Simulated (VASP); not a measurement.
# InSb3 (Fm-3m) in VASP: single point with PBE

Aim: the single point of InSb3 with PBE.

Program: VASP 6.6.1. These are calculated values, not measurements. Logs are shortened: lines on timing, memory, paths and dates and some standing lists are left out, and cuts for length are marked.

### 1 The cell of the first run

Symmetry: Fm-3m, No. 225, cubic system. Conventional cell: a = 7.589 Å, b = 7.589 Å, c = 7.589 Å, α = 90.00°, β = 90.00°, γ = 90.00°. In (site symmetry m-3m) has 14 Sb at 3.29 to 3.79 Å within 4.3 Å. Sb (site symmetry -43m) has 4 In at 3.29 Å and 10 Sb at 3.29 to 3.79 Å within 4.3 Å. Within 4.3 Å of Sb (site symmetry m-3m) lie 8 Sb at 3.29 Å and 6 In at 3.79 Å.

### 2 Single point, PBE

The input, INCAR:

```
SYSTEM = InSb3
PREC = Accurate ; ENCUT = 500
EDIFF = 1E-6 ; ISMEAR = 0
SIGMA = 0.02 ; LREAL = .False.
LASPH = .True. ; NELM = 120
ALGO = Normal ; ISIF = 2
LWAVE = .False. ; LCHARG = .False.
GGA = PE ; NBANDS = 22
GGA_COMPAT = .False.
```

The input, KPOINTS:

```
regular mesh
0
Gamma
  4 4 4
  0 0 0
```

The input, POSCAR:

```
InSb3
1.0
    0.0000000000      3.7945550000      3.7945550000
    3.7945550000      0.0000000000      3.7945550000
    3.7945550000      3.7945550000      0.0000000000
In Sb
1 3
Direct
    0.0000000000      0.0000000000      0.0000000000
    0.2500000000      0.2500000000      0.2500000000
    0.7500000000      0.7500000000      0.7500000000
    0.5000000000      0.5000000000      0.5000000000
```

Potentials or basis: VASP PAW PBE potentials, release 64 (In_d, Sb).

Command:

```sh
$ cat potpaw_PBE.64/In_d/POTCAR potpaw_PBE.64/Sb/POTCAR > POTCAR
$ mpirun -np 1 vasp_std > vasp.out
```

OUTCAR:

```text
SYSTEM = InSb3
   PREC = Accurate
   ENCUT = 500
   EDIFF = 1E-6
   ISMEAR = 0
   LREAL = .False.
   LASPH = .True.
   NELM = 120
   ISIF = 2
   GGA = PE

 ion  position               nearest neighbor table
   1  0.000  0.000  0.000-   2 3.29   3 3.29   3 3.29   3 3.29   3 3.29   2 3.29   2 3.29   2 3.29
                             4 3.79   4 3.79   4 3.79   4 3.79   4 3.79   4 3.79
   2  0.250  0.250  0.250-   1 3.29   4 3.29   1 3.29   1 3.29   1 3.29   4 3.29   4 3.29   4 3.29

   3  0.750  0.750  0.750-   1 3.29   4 3.29   4 3.29   4 3.29   4 3.29   1 3.29   1 3.29   1 3.29

   4  0.500  0.500  0.500-   2 3.29   3 3.29   2 3.29   2 3.29   2 3.29   3 3.29   3 3.29   3 3.29
                             1 3.79   1 3.79   1 3.79   1 3.79   1 3.79   1 3.79

  LATTYP: Found a face centered cubic cell.
 ALAT       =     7.5891100000

  Lattice vectors:

 A1 = (   0.0000000000,   3.7945550000,   3.7945550000)
 A2 = (   3.7945550000,   0.0000000000,   3.7945550000)
 A3 = (   3.7945550000,   3.7945550000,   0.0000000000)

Analysis of symmetry for initial positions (statically):
=====================================================================
 Subroutine PRICEL returns:
 Original cell was already a primitive cell.

 Routine SETGRP: Setting up the symmetry group for a
 face centered cubic supercell.

 Subroutine GETGRP returns: Found 48 space group operations
 (whereof 48 operations were pure point group operations)
 out of a pool of 48 trial point group operations.

The static configuration has the point symmetry O_h .

Analysis of symmetry for dynamics (positions and initial velocities):
=====================================================================
 Subroutine PRICEL returns:
 Original cell was already a primitive cell.

 Routine SETGRP: Setting up the symmetry group for a
 face centered cubic supercell.

 Subroutine GETGRP returns: Found 48 space group operations
 (whereof 48 operations were pure point group operations)
 out of a pool of 48 trial point group operations.

The dynamic configuration has the point symmetry O_h .

 Subroutine INISYM returns: Found 48 space group operations
 (whereof 48 operations are pure point group operations),
 and found     1 'primitive' translations

----------------------------------------------------------------------------------------

                                     Primitive cell

  volume of cell :     109.2729

  direct lattice vectors                    reciprocal lattice vectors
     0.000000000  3.794555000  3.794555000    -0.131767757  0.131767757  0.131767757
     3.794555000  0.000000000  3.794555000     0.131767757 -0.131767757  0.131767757
     3.794555000  3.794555000  0.000000000     0.131767757  0.131767757 -0.131767757

  length of vectors
     5.366311144  5.366311144  5.366311144     0.228228449  0.228228449  0.228228449

  position of ions in fractional coordinates (direct lattice)
     0.000000000  0.000000000  0.000000000
     0.250000000  0.250000000  0.250000000
     0.750000000  0.750000000  0.750000000
     0.500000000  0.500000000  0.500000000

  ion indices of the primitive-cell ions
   primitive index   ion index
                 1           1
                 2           2
                 3           3
                 4           4

----------------------------------------------------------------------------------------

 KPOINTS: regular mesh

Automatic generation of k-mesh.
 Grid dimensions read from file:
 generate k-points for:    4    4    4

 Generating k-lattice:

  Cartesian coordinates                     Fractional coordinates (reciprocal lattice)
    -0.032941939  0.032941939  0.032941939     0.250000000  0.000000000  0.000000000
     0.032941939 -0.032941939  0.032941939     0.000000000  0.250000000  0.000000000
     0.032941939  0.032941939 -0.032941939     0.000000000  0.000000000  0.250000000

  Length of vectors
     0.057057112  0.057057112  0.057057112

  Shift w.r.t. Gamma in fractional coordinates (k-lattice)
     0.000000000  0.000000000  0.000000000

 Subroutine IBZKPT returns following result:
 ===========================================

 Found      8 irreducible k-points:

 Following reciprocal coordinates:
            Coordinates               Weight
  0.000000  0.000000  0.000000      1.000000
  0.250000  0.000000  0.000000      8.000000
  0.500000  0.000000  0.000000      4.000000
  0.250000  0.250000  0.000000      6.000000
  0.500000  0.250000  0.000000     24.000000
 -0.250000  0.250000  0.000000     12.000000
  0.500000  0.500000  0.000000      3.000000
 -0.250000  0.500000  0.250000      6.000000
   k-points           NKPTS =      8   k-points in BZ     NKDIM =      8   number of bands    NBANDS=     22
   number of dos      NEDOS =    301   number of ions     NIONS =      4
   total plane-waves  NPLWV =  64000
   dimension x,y,z NGX =    40 NGY =   40 NGZ =   40
   dimension x,y,z NGXF=    80 NGYF=   80 NGZF=   80
   ions per type =               1   3
   NGX,Y,Z   is equivalent  to a cutoff of  12.39, 12.39, 12.39 a.u.
   NGXF,Y,Z  is equivalent  to a cutoff of  24.78, 24.78, 24.78 a.u.
 SYSTEM =  InSb3
   PREC   = accura    normal or accurate (medium, high low for compatibility)
   ISTART =      0    job   : 0-new  1-cont  2-samecut
   ICHARG =      2    charge: 1-file 2-atom 10-const
   ISPIN  =      1    spin polarized calculation?
   LNONCOLLINEAR =      F non collinear calculations
   LSORBIT =      F    spin-orbit coupling
   LASPH  =      T    aspherical Exc in radial PAW
   ENCUT  =  500.0 eV  36.75 Ry    6.06 a.u.   9.78  9.78  9.78*2*pi/ulx,y,z
   NELM   =    120;   NELMIN=  2; NELMDL= -5     # of ELM steps
   EDIFF  = 0.1E-05   stopping-criterion for ELM
   LREAL  =      F    real-space projection
   EDIFFG = 0.1E-04   stopping-criterion for IOM
   NSW    =      0    number of steps for IOM
   IBRION =     -1    ionic relax: 0-MD 1-quasi-New 2-CG
   NFREE  =      0    steps in history (QN), initial steepest desc. (CG)
   ISIF   =      2    stress and relaxation
   ISYM   =      2    0-nonsym 1-usesym 2-fastsym
   POTIM  = 0.5000    time-step for ionic-motion
   TEBEG  =    0.0;   TEEND  =   0.0 temperature during run
   PSTRESS=    0.0 pullay stress
   NELECT =      28.0000    total number of electrons
   NUPDOWN=      -1.0000    fix difference up-down
   EMIN   =  10.00;   EMAX   =-10.00  energy-range for DOS
   EFERMI =   0.00;   METHOD = LEGACY
   ISMEAR =     0;   SIGMA  =   0.02  broadening in eV -4-tet -1-fermi 0-gaus
   EFERMI_NEDOS =   21; number of points for ismear=-14 and -15
   IALGO  =     38    algorithm
   IMIX   =      4    mixing-type and parameters
     AMIX     =   0.40;   BMIX     =  1.00
     AMIX_MAG =   1.60;   BMIX_MAG =  1.00
  volume/ion in A,a.u.               =      27.32       184.35
  Fermi-wavevector in a.u.,A,eV,Ry     =   1.039816  1.964968 14.710866  1.081218
  Thomas-Fermi vector in A             =   2.174364
   LORBIT       =      0    0 simple, 1 ext, 2 COOP (PROOUT), +10 PAW based schemes
   GGA     = PE    functional components
   LHFCALC =     F    Hartree Fock is set to
   AEXX    =    0.0000 exact exchange contribution
   IVDW    =     0    specifies the selected vdW correction
   LEPSILON=     F    determine dielectric tensor
   LRPA    =     F    only Hartree local field effects (RPA)
 non-spin polarized calculation
 Gauss-broadening in eV      SIGMA  =   0.02
  energy-cutoff  :      500.00
  volume of cell :      109.27
 maximum number of plane-waves:      2788
   NGX = 19   NGY = 19   NGZ = 19

 number of electron      27.9999991 magnetization

 Free energy of the ion-electron system (eV)
  ---------------------------------------------------
  ext. energy  EPLUGINS =         0.00000000
  ---------------------------------------------------
  free energy    TOTEN  =       -14.05704501 eV

  energy without entropy =      -14.05263760  energy(sigma->0) =      -14.05484131

 E-fermi :   7.9442     XC(G=0): -10.1487

 val. band max:        7.9133277462   @ k =   0.2500   0.0000   0.0000
 cond. band min:       7.9485073208   @ k =   0.5000   0.2500   0.0000
 fundamental gap:      0.0351795747
 Fermi energy:         7.9442251858

 k-point     1 :       0.0000    0.0000    0.0000
  band No.  band energies     occupation
      1      -6.5329      2.00000
      2      -6.5329      2.00000
      3      -6.5329      2.00000
      4      -6.5014      2.00000
      5      -6.5014      2.00000
      6      -4.2834      2.00000
[... 14 lines left out ...]
     21      14.6647      0.00000
     22      14.6647      0.00000

 k-point     2 :       0.2500    0.0000    0.0000
  band No.  band energies     occupation
      1      -6.5402      2.00000
      2      -6.5299      2.00000
      3      -6.5299      2.00000
      4      -6.5021      2.00000
      5      -6.5021      2.00000
      6      -3.8270      2.00000
[... 14 lines left out ...]
     21      12.9447      0.00000
     22      13.5708      0.00000

 k-point     3 :       0.5000    0.0000    0.0000
  band No.  band energies     occupation
      1      -6.5485      2.00000
      2      -6.5276      2.00000
      3      -6.5276      2.00000
      4      -6.5024      2.00000
      5      -6.5024      2.00000
      6      -2.8271      2.00000
[... 14 lines left out ...]
     21      13.6938      0.00000
     22      16.2367      0.00000

 k-point     4 :       0.2500    0.2500    0.0000
  band No.  band energies     occupation
      1      -6.5449      2.00000
      2      -6.5270      2.00000
      3      -6.5270      2.00000
      4      -6.5067      2.00000
      5      -6.5001      2.00000
      6      -3.6736      2.00000
[... 14 lines left out ...]
     21      12.7371      0.00000
     22      12.7371      0.00000

 k-point     5 :       0.5000    0.2500    0.0000
  band No.  band energies     occupation
      1      -6.5473      2.00000
      2      -6.5297      2.00000
      3      -6.5240      2.00000
      4      -6.5086      2.00000
      5      -6.5008      2.00000
      6      -2.6891      2.00000
[... 14 lines left out ...]
     21      13.2113      0.00000
     22      14.1710      0.00000

 k-point     6 :      -0.2500    0.2500    0.0000
  band No.  band energies     occupation
      1      -6.5403      2.00000
      2      -6.5346      2.00000
      3      -6.5264      2.00000
      4      -6.5042      2.00000
      5      -6.5034      2.00000
      6      -3.0937      2.00000
[... 14 lines left out ...]
     21      13.5015      0.00000
     22      14.7358      0.00000

 k-point     7 :       0.5000    0.5000    0.0000
  band No.  band energies     occupation
      1      -6.5572      2.00000
      2      -6.5208      2.00000
      3      -6.5208      2.00000
      4      -6.5142      2.00000
      5      -6.4988      2.00000
      6      -2.1140      2.00000
[... 14 lines left out ...]
     21      13.0264      0.00000
     22      13.3282      0.00000

 k-point     8 :      -0.2500    0.5000    0.2500
  band No.  band energies     occupation
      1      -6.5399      2.00000
      2      -6.5399      2.00000
      3      -6.5208      2.00000
      4      -6.5103      2.00000
      5      -6.5015      2.00000
      6      -1.7261      2.00000
[... 14 lines left out ...]
     21      12.1023      0.00000
     22      15.7596      0.00000

------------------------ aborting loop because EDIFF is reached ----------------------------------------

  FORCE on cell =-STRESS in cart. coord.  units (eV):
  Direction    XX          YY          ZZ          XY          YZ          ZX
  --------------------------------------------------------------------------------------
  -------------------------------------------------------------------------------------
  Total       -1.1096298     -1.1096298     -1.1096298     -0.0000000     -0.0000000      0.0000000
  in kB      -16.2695730    -16.2695730    -16.2695730     -0.0000000     -0.0000000      0.0000000
  external PRESSURE =     -16.2695730 kB  Pullay stress =       0.0000000 kB

 VOLUME and BASIS-vectors are now :
 -----------------------------------------------------------------------------
  energy-cutoff  :      500.00
  volume of cell :      109.27
      direct lattice vectors                 reciprocal lattice vectors
     0.000000000  3.794555000  3.794555000    -0.131767757  0.131767757  0.131767757
     3.794555000  0.000000000  3.794555000     0.131767757 -0.131767757  0.131767757
     3.794555000  3.794555000  0.000000000     0.131767757  0.131767757 -0.131767757

 POSITION                                       TOTAL-FORCE (eV/Angst)
 -----------------------------------------------------------------------------------
      0.00000      0.00000      0.00000        -0.000000      0.000000     -0.000000
      1.89728      1.89728      1.89728         0.000000      0.000000      0.000000
      5.69183      5.69183      5.69183        -0.000000     -0.000000     -0.000000
      3.79455      3.79455      3.79455        -0.000000      0.000000     -0.000000
 -----------------------------------------------------------------------------------
    total drift:                               -0.000000      0.000000      0.000000

  FREE ENERGIE OF THE ION-ELECTRON SYSTEM (eV)
  ---------------------------------------------------
  free  energy   TOTEN  =       -14.0570450114 eV

  energy  without entropy=      -14.0526375996  energy(sigma->0) =      -14.05484131
```

Wall time 32 s (1 thread of AMD EPYC (Zen 3), shared host); peak memory 0.2 GiB.

What came out:

```
Free energy            : -14.0570 eV
Pressure               : -1.6 GPa
Band gap on the k mesh : zero (bands 14 and 15 overlap by 3.44 eV)
```

Caveat: spin-orbit coupling is left out, which moves the levels of the heavy elements.

The gap in the log of VASP goes by the Fermi energy; the results here count the filled bands.